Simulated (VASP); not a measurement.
Write the native input for VASP 6.6.1 that does the following.

| Quantity | Value |
| --- | --- |
| Task | single point |
| Functional | PBE |
| Potentials or basis | VASP PAW PBE potentials, release 64 (Ho_3, O), 4f in core |
| Cutoff | 600 eV |
| k mesh | 5 × 5 × 5 |
| Occupations | gaussian, width 0.2 eV |
| Spin | no spin polarisation |
| Dipole correction | no |
| Further INCAR settings | ALGO = Normal; EDIFF = 1e-06; NBANDS = 19 |

The structure of Ho2O lies in POSCAR:

```
Ho2O
1.0
    4.8987378476     -0.0000000031      0.0000000000
   -2.4493689211      4.2424314241      0.0000000000
    0.0000000000      0.0000000000      3.0294876568
Ho O
2 1
Direct
    0.3333333333      0.6666666667      0.5000000000
    0.6666666667      0.3333333333      0.5000000000
    0.0000000000      0.0000000000      0.0000000000
```

The cell was generated, and may not be a known phase.

These files were run (other wordings do the same):

INCAR

```
PREC     = Accurate       # precision mode
ENCUT    = 600            # plane-wave cutoff, eV
EDIFF    = 1E-6           # SCF threshold, eV
ISMEAR   = 0              # smearing method
SIGMA    = 0.2            # smearing width, eV
LREAL    = False          # projectors in reciprocal space
LASPH    = True           # aspherical terms in the spheres
NELM     = 200            # most SCF steps
ALGO     = Normal         # electronic algorithm
ISIF     = 2              # what is computed and relaxed
LWAVE    = False          # write WAVECAR
LCHARG   = False          # write CHGCAR
GGA      = PE             # functional
NBANDS   = 19             # bands
GGA_COMPAT= False        
LMAXMIX  = 6              # l up to which the mixer works
```

KPOINTS

```
regular mesh
0
Gamma
  5 5 5
```

Potentials or basis: VASP PAW PBE potentials, release 64 (Ho_3, O), 4f in core.

Run with:

```bash
$ cat potpaw_PBE.64/Ho_3/POTCAR potpaw_PBE.64/O/POTCAR > POTCAR
$ mpirun -np 1 vasp_std > vasp.out
```

It gave:

The pressure is 0.9 GPa and the band gap on the k mesh is zero (bands 12 and 13 overlap by 1.23 eV).

Caveat: the k points lie up to 0.41 Å⁻¹ apart, too coarse for converged energies and pressures of a metal; spin-orbit coupling is left out, which moves the levels of the heavy elements; the 4f electrons are frozen in the core, so they carry no moment and show no levels; the run has no spin polarisation.

Wall time 38 s on 1 thread of Intel Xeon 8259CL, on a shared host, peak memory 0.2 GiB.
